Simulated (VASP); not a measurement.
Zr3W, 4 atoms in the cell. The structure is orthorhombic, space group Cmmm (No. 65). Conventional cell: a = 3.269 Å, b = 5.046 Å, c = 10.076 Å, α = 90.00°, β = 90.00°, γ = 90.00°. Within 3.8 Å of Zr (site symmetry mm2) lie 4 W at 2.79 to 3.39 Å and 10 Zr at 3.01 to 3.75 Å. Within 4.0 Å of Zr (site symmetry mmm) lie 14 Zr at 3.01 to 3.75 Å. W (site symmetry mmm) has 8 Zr at 2.79 to 3.39 Å and 6 W at 3.01 to 3.27 Å within 3.7 Å. The cell was generated, and may not be a known phase.

| Quantity | Value |
| --- | --- |
| Program | VASP 6.6.1 |
| Task | single point |
| Functional | PBE |
| Potentials or basis | VASP PAW PBE potentials, release 64 (Zr_sv, W_sv) |
| Cutoff | 500 eV |
| k mesh | 7 × 7 × 2 |
| Occupations | gaussian, width 0.2 eV |
| Spin | no spin polarisation |
| Dipole correction | no |
| Further INCAR settings | ALGO = Normal; EDIFF = 1e-06; NBANDS = 33 |

Potentials or basis: VASP PAW PBE potentials, release 64 (Zr_sv, W_sv).

The run is started by

```bash
$ cat potpaw_PBE.64/Zr_sv/POTCAR potpaw_PBE.64/W_sv/POTCAR > POTCAR
$ mpirun -np 1 vasp_std > vasp.out
```

Hardware: 1 thread of Intel Xeon 8259CL (shared host).

Q: Estimate the wall time of this run.

A: It took 82 s on 1 thread of Intel Xeon 8259CL (shared host), peak memory 0.24 GiB. Counts: scf iterations 15, k points 32.
